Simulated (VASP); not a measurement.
# Ge (P6_3/mmc) in VASP: a series of runs

Runs on Ge. Level: PBEsol. Tasks: single point.

All numbers are computed with VASP 6.6.1; they aren't measurements. Logs are shortened: lines on timing, memory, paths and dates and some standing lists are left out, and cuts for length are marked.

## 1. The cell of the first run

Symmetry: P6_3/mmc, No. 194, hexagonal system. The conventional cell has a = 3.997 Å, b = 3.997 Å, c = 6.497 Å, α = 90.00°, β = 90.00°, γ = 120.00°. Ge (site symmetry 3m) has 4 Ge at 2.44 Å within 3.2 Å.

This isn't the form of Ge at room conditions, which is diamond.

## 2. Single point, PBEsol (strain along c alone, the other axes held: -1.5 %, then relaxed in part)

Contents of INCAR:

```
SYSTEM = Ge
ALGO = Normal
EDIFF = 1E-6
ENCUT = 520
GGA = PS
ISIF = 2
ISMEAR = 0
LASPH = .True.
LCHARG = .False.
LREAL = .False.
LWAVE = .False.
NBANDS = 36
NELM = 100
PREC = Accurate
SIGMA = 0.1
```

Contents of KPOINTS:

```
k-points
0
Gamma
  18 18 8
  0 0 0
```

Contents of POSCAR:

```
Ge
1.0
    3.9969678618      0.0000000000      0.0000000000
   -1.9984839309      3.4614757064      0.0000000000
    0.0000000000      0.0000000000      6.4974196678
Ge
4
Direct
    0.6666666667      0.3333333333      0.0619302552
    0.3333333333      0.6666666667      0.5619302552
    0.6666666667      0.3333333333      0.4380697448
    0.3333333333      0.6666666667      0.9380697448
```

Potentials or basis: VASP PAW PBE potentials, release 64 (Ge_d).

The run is started by

```
> cat potpaw_PBE.64/Ge_d/POTCAR > POTCAR
> mpirun -np 1 vasp_std > vasp.out
```

OUTCAR:

```text
SYSTEM = Ge
   EDIFF = 1E-6
   ENCUT = 520
   GGA = PS
   ISIF = 2
   ISMEAR = 0
   LASPH = .True.
   LREAL = .False.
   NELM = 100
   PREC = Accurate

 ion  position               nearest neighbor table
   1  0.667  0.333  0.062-   3 2.44   4 2.44   4 2.44   4 2.44
   2  0.333  0.667  0.562-   4 2.44   3 2.44   3 2.44   3 2.44
   3  0.667  0.333  0.438-   1 2.44   2 2.44   2 2.44   2 2.44
   4  0.333  0.667  0.938-   2 2.44   1 2.44   1 2.44   1 2.44

  LATTYP: Found a hexagonal cell.
 ALAT       =     3.9969678618
 C/A-ratio  =     1.6255871682

  Lattice vectors:

 A1 = (   3.9969678618,   0.0000000000,   0.0000000000)
 A2 = (  -1.9984839309,   3.4614757064,   0.0000000000)
 A3 = (   0.0000000000,   0.0000000000,   6.4974196678)

Analysis of symmetry for initial positions (statically):
=====================================================================
 Subroutine PRICEL returns:
 Original cell was already a primitive cell.

 Routine SETGRP: Setting up the symmetry group for a
 hexagonal supercell.

 Subroutine GETGRP returns: Found 24 space group operations
 (whereof 12 operations were pure point group operations)
 out of a pool of 24 trial point group operations.

The static configuration has the point symmetry D_3d.
 The point group associated with its full space group is D_6h.

Analysis of symmetry for dynamics (positions and initial velocities):
=====================================================================
 Subroutine PRICEL returns:
 Original cell was already a primitive cell.

 Routine SETGRP: Setting up the symmetry group for a
 hexagonal supercell.

 Subroutine GETGRP returns: Found 24 space group operations
 (whereof 12 operations were pure point group operations)
 out of a pool of 24 trial point group operations.

The dynamic configuration has the point symmetry D_3d.
 The point group associated with its full space group is D_6h.

 Subroutine INISYM returns: Found 24 space group operations
 (whereof 12 operations are pure point group operations),
 and found     1 'primitive' translations

----------------------------------------------------------------------------------------

                                     Primitive cell
[... 90 lines left out ...]
   LNONCOLLINEAR =      F non collinear calculations
   LSORBIT =      F    spin-orbit coupling
   LASPH  =      T    aspherical Exc in radial PAW
   ENCUT  =  520.0 eV  38.22 Ry    6.18 a.u.   7.43  7.43 12.08*2*pi/ulx,y,z
   NELM   =    100;   NELMIN=  2; NELMDL= -5     # of ELM steps
   EDIFF  = 0.1E-05   stopping-criterion for ELM
   LREAL  =      F    real-space projection
   EDIFFG = 0.1E-04   stopping-criterion for IOM
   NSW    =      0    number of steps for IOM
   IBRION =     -1    ionic relax: 0-MD 1-quasi-New 2-CG
   NFREE  =      0    steps in history (QN), initial steepest desc. (CG)
   ISIF   =      2    stress and relaxation
   ISYM   =      2    0-nonsym 1-usesym 2-fastsym
   POTIM  = 0.5000    time-step for ionic-motion
   TEBEG  =    0.0;   TEEND  =   0.0 temperature during run
   PSTRESS=    0.0 pullay stress
   NELECT =      56.0000    total number of electrons
   NUPDOWN=      -1.0000    fix difference up-down
   EMIN   =  10.00;   EMAX   =-10.00  energy-range for DOS
   EFERMI =   0.00;   METHOD = LEGACY
   ISMEAR =     0;   SIGMA  =   0.10  broadening in eV -4-tet -1-fermi 0-gaus
   EFERMI_NEDOS =   21; number of points for ismear=-14 and -15
   IALGO  =     38    algorithm
   IMIX   =      4    mixing-type and parameters
     AMIX     =   0.40;   BMIX     =  1.00
     AMIX_MAG =   1.60;   BMIX_MAG =  1.00
  volume/ion in A,a.u.               =      22.47       151.66
  Fermi-wavevector in a.u.,A,eV,Ry     =   1.398170  2.642158 26.597737  1.954879
  Thomas-Fermi vector in A             =   2.521354
   LORBIT       =      0    0 simple, 1 ext, 2 COOP (PROOUT), +10 PAW based schemes
   GGA     = PS    functional components
   LHFCALC =     F    Hartree Fock is set to
   AEXX    =    0.0000 exact exchange contribution
   IVDW    =     0    specifies the selected vdW correction
   LEPSILON=     F    determine dielectric tensor
   LRPA    =     F    only Hartree local field effects (RPA)
 non-spin polarized calculation
 Gauss-broadening in eV      SIGMA  =   0.10
  energy-cutoff  :      520.00
  volume of cell :       89.89
 maximum number of plane-waves:      2448
 NGX is ok and might be reduce to    30

 number of electron      56.0000011 magnetization

 Free energy of the ion-electron system (eV)
  ---------------------------------------------------
  ext. energy  EPLUGINS =         0.00000000
  ---------------------------------------------------
  free energy    TOTEN  =       -19.67494840 eV

  energy without entropy =      -19.67460366  energy(sigma->0) =      -19.67477603

 E-fermi :   5.0249     XC(G=0): -10.1567

 val. band max:        5.0047242507   @ k =   0.0556  -0.0000   0.0000
 cond. band min:       5.0802529855   @ k =   0.0000   0.0000   0.0000
 fundamental gap:      0.0755287349
 Fermi energy:         5.0248825305

 k-point     1 :       0.0000    0.0000    0.0000
  band No.  band energies     occupation
      1     -19.8763      2.00000
      2     -19.8763      2.00000
      3     -19.8487      2.00000
      4     -19.8355      2.00000
      5     -19.8355      2.00000
      6     -19.8272      2.00000
[... 925 lines left out ...]
     35      12.4738      0.00000
     36      12.6829      0.00000

 [... further k-points ...]

------------------------ aborting loop because EDIFF is reached ----------------------------------------

  FORCE on cell =-STRESS in cart. coord.  units (eV):
  Direction    XX          YY          ZZ          XY          YZ          ZX
  --------------------------------------------------------------------------------------
  -------------------------------------------------------------------------------------
  Total        0.1321434      0.1321434      1.3684162      0.0000000      0.0000000      0.0000000
  in kB        2.3551748      2.3551748     24.3891083      0.0000000      0.0000000      0.0000000
  external PRESSURE =       9.6998193 kB  Pullay stress =       0.0000000 kB

 VOLUME and BASIS-vectors are now :
 -----------------------------------------------------------------------------
  energy-cutoff  :      520.00
  volume of cell :       89.89
      direct lattice vectors                 reciprocal lattice vectors
     3.996967862  0.000000000  0.000000000     0.250189652  0.144447063  0.000000000
    -1.998483931  3.461475706  0.000000000     0.000000000  0.288894126  0.000000000
     0.000000000  0.000000000  6.497419668     0.000000000  0.000000000  0.153907251

 POSITION                                       TOTAL-FORCE (eV/Angst)
 -----------------------------------------------------------------------------------
      1.99848      1.15383      0.40239        -0.000000      0.000000     -0.007068
     -0.00000      2.30765      3.65110         0.000000     -0.000000     -0.007068
      1.99848      1.15383      2.84632        -0.000000      0.000000      0.007068
     -0.00000      2.30765      6.09503         0.000000     -0.000000      0.007068
 -----------------------------------------------------------------------------------
    total drift:                               -0.000000      0.000000     -0.000000

  FREE ENERGIE OF THE ION-ELECTRON SYSTEM (eV)
  ---------------------------------------------------
  free  energy   TOTEN  =       -19.6749483961 eV

  energy  without entropy=      -19.6746036622  energy(sigma->0) =      -19.67477603
```

stdout:

```text
POSCAR found type information on POSCAR Ge
 POSCAR found :  1 types and       4 ions
 scaLAPACK will be used
 -----------------------------------------------------------------------------
|                                                                             |
|                                                                             |
|     You enforced a specific xc type in the INCAR file but a different       |
|     I HOPE YOU KNOW WHAT YOU ARE DOING!                                     |
|                                                                             |
 -----------------------------------------------------------------------------

 LDA part: xc-table for (Slater+PW92), standard interpolation
 POSCAR, INCAR and KPOINTS ok, starting setup
 FFT: planning ... GRIDC
 FFT: planning ... GRID_SOFT
 FFT: planning ... GRID
 WAVECAR not read
 entering main loop
```

Run time: 3.8 min. Hardware: 1 thread of Intel Xeon 6975P-C (Granite Rapids), shared host; peak memory 0.5 GiB.

Results:

* Free energy: -19.6749 eV
* Pressure: 1.0 GPa
* Largest force: 0.007 eV/Å
* Band gap on the k mesh: zero (bands 28 and 29 overlap by 0.16 eV)

Forces in eV/Å, atoms in the order of the input:
```
Ge   0.000  0.000 -0.007
Ge   0.000  0.000 -0.007
Ge   0.000  0.000  0.007
Ge   0.000  0.000  0.007
```

Stress tensor (GPa, compression positive):
```
0.24 0.00 0.00
0.00 0.24 0.00
0.00 0.00 2.44
```

Levels at points of the mesh, in eV from the Fermi level:
```
           k point  band 25  band 26  band 27  band 28  band 29  band 30  band 31  band 32
(0.00, 0.00, 0.00)    -1.64    -0.32    -0.13     0.06     0.06     0.11     2.13     2.13
(0.50, 0.00, 0.00)    -4.72    -3.23    -2.93    -1.51     0.32     1.65     3.53     3.64
(0.00, 0.00, 0.50)    -0.98    -0.98    -0.98    -0.98     0.52     0.52     3.27     3.27
(0.50, 0.00, 0.50)    -2.57    -2.57    -2.54    -2.54     0.47     0.47     2.02     2.02
```

Caveat: the cell differs from its parent crystal (strain along c alone, the other axes held: -1.5 %, then relaxed in part); semilocal functionals underestimate gaps, and a narrow one can read as zero; the PAW data sets were made with another functional, which shifts forces and pressure a little.

## 3. Single point, PBEsol (strain along c alone, the other axes held: +1.5 %, then relaxed in part)

Contents of INCAR:

```
  PREC = Accurate
  ENCUT = 520
  EDIFF = 1E-6
  ISMEAR = 0
  SIGMA = 0.1
  LREAL = F
  LASPH = T
  NELM = 100
  ALGO = Normal
  ISIF = 2
  LWAVE = F
  LCHARG = F
  GGA = PS
  NBANDS = 36
```

Contents of KPOINTS:

```
regular mesh
0
Gamma
  18 18 8
```

Contents of POSCAR:

```
Ge
1.0
    3.9969678618      0.0000000000      0.0000000000
   -1.9984839309      3.4614757064      0.0000000000
    0.0000000000      0.0000000000      6.6953106221
Ge
4
Direct
    0.6666666667      0.3333333333      0.0637391143
    0.3333333333      0.6666666667      0.5637391143
    0.6666666667      0.3333333333      0.4362608857
    0.3333333333      0.6666666667      0.9362608857
```

Potentials or basis: VASP PAW PBE potentials, release 64 (Ge_d).

The run is started by

```
> cat potpaw_PBE.64/Ge_d/POTCAR > POTCAR
> mpirun -np 1 vasp_std > vasp.out
```

OUTCAR:

```text
PREC = Accurate
   ENCUT = 520
   EDIFF = 1E-6
   ISMEAR = 0
   LREAL = F
   LASPH = T
   NELM = 100
   ISIF = 2
   GGA = PS

 ion  position               nearest neighbor table
   1  0.667  0.333  0.064-   4 2.46   4 2.46   4 2.46   3 2.49
   2  0.333  0.667  0.564-   3 2.46   3 2.46   3 2.46   4 2.49
   3  0.667  0.333  0.436-   2 2.46   2 2.46   2 2.46   1 2.49
   4  0.333  0.667  0.936-   1 2.46   1 2.46   1 2.46   2 2.49

  LATTYP: Found a hexagonal cell.
 ALAT       =     3.9969678618
 C/A-ratio  =     1.6750974373

  Lattice vectors:

 A1 = (   3.9969678618,   0.0000000000,   0.0000000000)
 A2 = (  -1.9984839309,   3.4614757064,   0.0000000000)
 A3 = (   0.0000000000,   0.0000000000,   6.6953106221)

Analysis of symmetry for initial positions (statically):
=====================================================================
 Subroutine PRICEL returns:
 Original cell was already a primitive cell.

 Routine SETGRP: Setting up the symmetry group for a
 hexagonal supercell.

 Subroutine GETGRP returns: Found 24 space group operations
 (whereof 12 operations were pure point group operations)
 out of a pool of 24 trial point group operations.

The static configuration has the point symmetry D_3d.
 The point group associated with its full space group is D_6h.

Analysis of symmetry for dynamics (positions and initial velocities):
=====================================================================
 Subroutine PRICEL returns:
 Original cell was already a primitive cell.

 Routine SETGRP: Setting up the symmetry group for a
 hexagonal supercell.

 Subroutine GETGRP returns: Found 24 space group operations
 (whereof 12 operations were pure point group operations)
 out of a pool of 24 trial point group operations.

The dynamic configuration has the point symmetry D_3d.
 The point group associated with its full space group is D_6h.

 Subroutine INISYM returns: Found 24 space group operations
 (whereof 12 operations are pure point group operations),
[... 119 lines left out ...]
     AMIX     =   0.40;   BMIX     =  1.00
     AMIX_MAG =   1.60;   BMIX_MAG =  1.00
  volume/ion in A,a.u.               =      23.16       156.28
  Fermi-wavevector in a.u.,A,eV,Ry     =   1.384257  2.615866 26.071027  1.916166
  Thomas-Fermi vector in A             =   2.508778
   LORBIT       =      0    0 simple, 1 ext, 2 COOP (PROOUT), +10 PAW based schemes
   GGA     = PS    functional components
   LHFCALC =     F    Hartree Fock is set to
   AEXX    =    0.0000 exact exchange contribution
   IVDW    =     0    specifies the selected vdW correction
   LEPSILON=     F    determine dielectric tensor
   LRPA    =     F    only Hartree local field effects (RPA)
 non-spin polarized calculation
 Gauss-broadening in eV      SIGMA  =   0.10
  energy-cutoff  :      520.00
  volume of cell :       92.63
 maximum number of plane-waves:      2551
 NGX is ok and might be reduce to    30

 number of electron      56.0000088 magnetization

 Free energy of the ion-electron system (eV)
  ---------------------------------------------------
  ext. energy  EPLUGINS =         0.00000000
  ---------------------------------------------------
  free energy    TOTEN  =       -19.67519976 eV

  energy without entropy =      -19.67456466  energy(sigma->0) =      -19.67488221

 E-fermi :   4.7773     XC(G=0): -10.0178

 val. band max:        4.7651106357   @ k =   0.0556  -0.0000   0.0000
 cond. band min:       4.8410084276   @ k =   0.0000   0.0000   0.0000
 fundamental gap:      0.0758977919
 Fermi energy:         4.7772784107

 k-point     1 :       0.0000    0.0000    0.0000
  band No.  band energies     occupation
      1     -20.1309      2.00000
      2     -20.1309      2.00000
      3     -20.0948      2.00000
      4     -20.0948      2.00000
      5     -20.0836      2.00000
      6     -20.0779      2.00000
[... 925 lines left out ...]
     35      11.8567      0.00000
     36      12.4703      0.00000

 [... further k-points ...]

------------------------ aborting loop because EDIFF is reached ----------------------------------------

  FORCE on cell =-STRESS in cart. coord.  units (eV):
  Direction    XX          YY          ZZ          XY          YZ          ZX
  --------------------------------------------------------------------------------------
  -------------------------------------------------------------------------------------
  Total       -0.2804296     -0.2804296     -1.4085768      0.0000000      0.0000000      0.0000000
  in kB       -4.8503344     -4.8503344    -24.3628691      0.0000000      0.0000000      0.0000000
  external PRESSURE =     -11.3545126 kB  Pullay stress =       0.0000000 kB

 VOLUME and BASIS-vectors are now :
 -----------------------------------------------------------------------------
  energy-cutoff  :      520.00
  volume of cell :       92.63
      direct lattice vectors                 reciprocal lattice vectors
     3.996967862  0.000000000  0.000000000     0.250189652  0.144447063  0.000000000
    -1.998483931  3.461475706  0.000000000     0.000000000  0.288894126  0.000000000
     0.000000000  0.000000000  6.695310622     0.000000000  0.000000000  0.149358268

 POSITION                                       TOTAL-FORCE (eV/Angst)
 -----------------------------------------------------------------------------------
      1.99848      1.15383      0.42675        -0.000000      0.000000     -0.001422
     -0.00000      2.30765      3.77441         0.000000     -0.000000     -0.001422
      1.99848      1.15383      2.92090        -0.000000     -0.000000      0.001422
     -0.00000      2.30765      6.26856         0.000000      0.000000      0.001422
 -----------------------------------------------------------------------------------
    total drift:                               -0.000000      0.000000     -0.000000

  FREE ENERGIE OF THE ION-ELECTRON SYSTEM (eV)
  ---------------------------------------------------
  free  energy   TOTEN  =       -19.6751997577 eV

  energy  without entropy=      -19.6745646642  energy(sigma->0) =      -19.67488221
```

OSZICAR:

```text
N       E                     dE             d eps       ncg     rms          rms(c)
DAV:   1     0.494966399253E+03    0.49497E+03   -0.28300E+04 15552   0.426E+03
DAV:   2     0.666288093777E+02   -0.42834E+03   -0.41696E+03 13328   0.811E+02
DAV:   3    -0.152589861572E+02   -0.81888E+02   -0.80913E+02 14480   0.207E+02
DAV:   4    -0.198685669289E+02   -0.46096E+01   -0.45904E+01 15464   0.572E+01
DAV:   5    -0.199643823866E+02   -0.95815E-01   -0.95779E-01 14960   0.918E+00    0.449E+00
DAV:   6    -0.197674457995E+02    0.19694E+00   -0.99384E-02 16148   0.288E+00    0.255E+00
DAV:   7    -0.196724856822E+02    0.94960E-01   -0.13697E-01 14296   0.273E+00    0.207E-01
DAV:   8    -0.196746412757E+02   -0.21556E-02   -0.15805E-02 14860   0.127E+00    0.106E-01
DAV:   9    -0.196751294619E+02   -0.48819E-03   -0.53651E-04 15628   0.147E-01    0.349E-02
DAV:  10    -0.196751902795E+02   -0.60818E-04   -0.97621E-05 16756   0.115E-01    0.971E-03
DAV:  11    -0.196751990349E+02   -0.87554E-05   -0.12607E-05 12168   0.197E-02    0.289E-03
DAV:  12    -0.196751997577E+02   -0.72276E-06   -0.17265E-06 12108   0.113E-02
   1 F= -.19675200E+02 E0= -.19674882E+02  d E =-.635094E-03
```

Run time: 3.9 min. Hardware: 1 thread of Intel Xeon 6975P-C (Granite Rapids), shared host; peak memory 0.51 GiB.

What came out:

```
Free energy            : -19.6752 eV
Pressure               : -1.1 GPa
Band gap on the k mesh : zero (bands 28 and 29 overlap by 0.02 eV)
```

Stress tensor (GPa, compression positive):
```
-0.49  0.00  0.00
 0.00 -0.49  0.00
 0.00  0.00 -2.44
```

Caveat: the cell differs from its parent crystal (strain along c alone, the other axes held: +1.5 %, then relaxed in part); semilocal functionals underestimate gaps, and a narrow one can read as zero; the PAW data sets were made with another functional, which shifts forces and pressure a little.

The gap in the log of VASP goes by the Fermi energy; the results here count the filled bands.